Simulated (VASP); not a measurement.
Runs of VASP 6.6.1 on SiS4. The structure is that of space group Pm-3m (No. 221), or close to it. The cells are those of the table. The cell was generated, and may not be a known phase.

```tsv
task	cell	k mesh	gap on the mesh (eV)	pressure (GPa)	relaxed volume (Å³/atom)
single point	a = 4.968 Å, 5 atoms	4 × 4 × 4	none	(a)	-
relaxation of cell and atoms	relaxed from a = 4.499 Å, 5 atoms	8 × 8 × 8	none	0.1	18.04
relaxation of cell and atoms	relaxed from a = 4.968 Å, 5 atoms	4 × 4 × 4	none	0.1	18.16
single point	a = 4.490 Å, 5 atoms	8 × 8 × 8	none	-0.2	-
single point	a = 4.499 Å, 5 atoms	4 × 4 × 4	none	-0.2	-
```

Alike in all rows: level PBE; potentials or basis VASP PAW PBE potentials, release 64 (Si, S); no spin polarisation; cutoff (eV) 500; smearing gaussian 0.1 eV.

Problem. Estimate the missing entries.

Solution. (a) -10.6.

Caveats: the cell stands under tension (at least some runs); the volume moved by over 15 % at a fixed basis, so the end points are rough (at least some runs).

A gap of «none» marks levels without a gap at the run's occupations.

Wall-clock times with 5 atoms in the input: PBE single point (3 runs), 20 to 56 s each; PBE cell relaxation (2 runs), 58 to 76 s each. They ran on one MPI rank of Intel Xeon 8259CL. Launch command: `mpirun -np 1 vasp_std > vasp.out`. The times give a sense of scale, and aren't a controlled comparison. The hosts were shared, so the times are rough.
